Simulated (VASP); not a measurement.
A run of VASP 6.6.1 is set up as follows.

INCAR

```
SYSTEM = Ga2AsP
PREC = Accurate
ENCUT = 500
EDIFF = 1E-6
ISMEAR = 0
SIGMA = 0.01
LREAL = .FALSE.
LASPH = .TRUE.
NELM = 120
ALGO = Normal
ISIF = 2
LWAVE = .FALSE.
LCHARG = .FALSE.
GGA = PS
NBANDS = 26
GGA_COMPAT = .FALSE.
```

KPOINTS

```
Automatic mesh
0
G
  6 6 2
  0 0 0
```

Contents of POSCAR:

```
Ga2AsP
1.0
    3.9183897683      0.0000000000      0.0000000000
   -1.9591948842      3.3934250813      0.0000000000
    0.0000000000      0.0000000000      6.4588142349
P As Ga
1 1 2
Direct
    0.6666666667      0.3333333333     -0.0001326269
    0.3333333333      0.6666666667      0.4988408438
    0.6666666667      0.3333333333      0.6329185597
    0.3333333333      0.6666666667      0.1183732232
```

Potentials or basis: VASP PAW PBE potentials, release 64 (P, As, Ga_d).

Command:

```console
$ cat potpaw_PBE.64/P/POTCAR potpaw_PBE.64/As/POTCAR potpaw_PBE.64/Ga_d/POTCAR > POTCAR
$ mpirun -np 1 vasp_std > vasp.out
```

(1) Predict the band gap on the k mesh.

(2) Predict the largest force.

(3) What does it give for the pressure?

Results:

(1) 0.81 eV.

(2) 0.030 eV/Å.

(3) -0.5 GPa.

Caveat: the k points lie up to 0.49 Å⁻¹ apart; the PAW data sets were made with another functional, which shifts forces and pressure a little.

Timing: the PBEsol single point behind this (4 atoms in its input) took 55 s (wall time) on one MPI rank of Intel Xeon 8481C. The host was shared with other jobs, which can slow a run.
